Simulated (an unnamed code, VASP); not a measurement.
One calculation of Si2Mo, two programs

INCAR

```
SYSTEM = Si2Mo
PREC     = Accurate       ! precision mode
ENCUT    = 520            ! plane-wave cutoff, eV
EDIFF    = 1E-6           ! SCF threshold, eV
ISMEAR   = 0              ! smearing method
SIGMA    = 0.15           ! smearing width, eV
LREAL    = .False.        ! projectors in reciprocal space
LASPH    = .True.         ! aspherical terms in the spheres
NELM     = 100            ! most SCF steps
ALGO     = Normal         ! electronic algorithm
ISIF     = 2              ! what is computed and relaxed
LWAVE    = .False.        ! write WAVECAR
LCHARG   = .False.        ! write CHGCAR
GGA      = PS             ! functional
NBANDS   = 18             ! bands
```

Contents of KPOINTS:

```
regular mesh
0
Gamma
  20 20 20
  0 0 0
```

Contents of POSCAR:

```
Si2Mo
1.0
   -1.6747868345      1.6747868345      4.1062266000
    1.6747868345     -1.6747868345      4.1062266000
    1.6747868345      1.6747868345     -4.1062266000
Si Mo
2 1
Direct
    0.3350596655      0.3350596655      0.0000000000
    0.6649403345      0.6649403345      0.0000000000
    0.0000000000      0.0000000000      0.0000000000
```

Input for the unnamed code:

```yaml
crystal:
  lattice:
    - [-1.6747868345, 1.6747868345, 4.1062266]
    - [1.6747868345, -1.6747868345, 4.1062266]
    - [1.6747868345, 1.6747868345, -4.1062266]
  atoms:
    - { symbol: Si, position: [0.3350596655, 0.3350596655, 0.0] }
    - { symbol: Si, position: [0.6649403345, 0.6649403345, 0.0] }
    - { symbol: Mo, position: [0.0, 0.0, 0.0] }
basis:
  ecutwfc: 420
kpoints:
  mp_grid: { grid: [20, 20, 20] }
hamiltonian:
  xc: pbesol
scf:
  occupations: { method: gaussian, width: 0.15 }
output:
  forces: true
  stress: true
  eigenvalues: true
```

Change from the starting cell: strain +0.050 along x and y, +0.050 along z, atoms carried along.

Alike in both runs: task single point; functional PBEsol; k mesh 20 × 20 × 20; occupations gaussian, width 0.15 eV; no spin polarisation.

|  | VASP | unnamed code |
| --- | --- | --- |
| version | VASP 6.6.1 | unnamed code |
| potentials or method | VASP PAW PBE potentials, release 64 (Si, Mo_sv) | scalar-relativistic, plane waves, PAW |
| plane-wave cutoff (eV) | 520 | 420 |
| valence electrons in the cell | 22 | 22 |

VASP gave:

```
gap on the k mesh at the Fermi level (eV)                     : none
pressure (GPa)                                                : -23.2
traceless stress, the component that is largest in VASP (GPa) : -1.86
rms of the force components (eV/Å)                            : 0.141
```

Q: Which values does the unnamed code return?

A: gap on the k mesh at the Fermi level (eV): none; pressure (GPa): -23.4; traceless stress, the component that is largest in VASP (GPa): -1.86; rms of the force components (eV/Å): 0.142.

VASP's potentials were made for PBE, not for PBEsol. Atom by atom the forces differ by 0.002 eV/Å (rms over components). A gap of «none» marks a metal or a gap that the smearing closes. With one functional, cell and mesh, what is left measures potentials, basis and numerics.

Cost of the runs:

- unnamed code: 8.6 s of wall time on 2 threads of an Arm Neoverse V2, started by `dft run input.yaml --threads 2 --pin off --max-ram 5120MiB --backend cpu --events-out ev --progress --plain --runs-dir out`.

Each time is that of a single run on a shared host, so it is rough. A run may also have computed things that aren't shown. The unnamed code was a development build. These times show the scale of the cost.
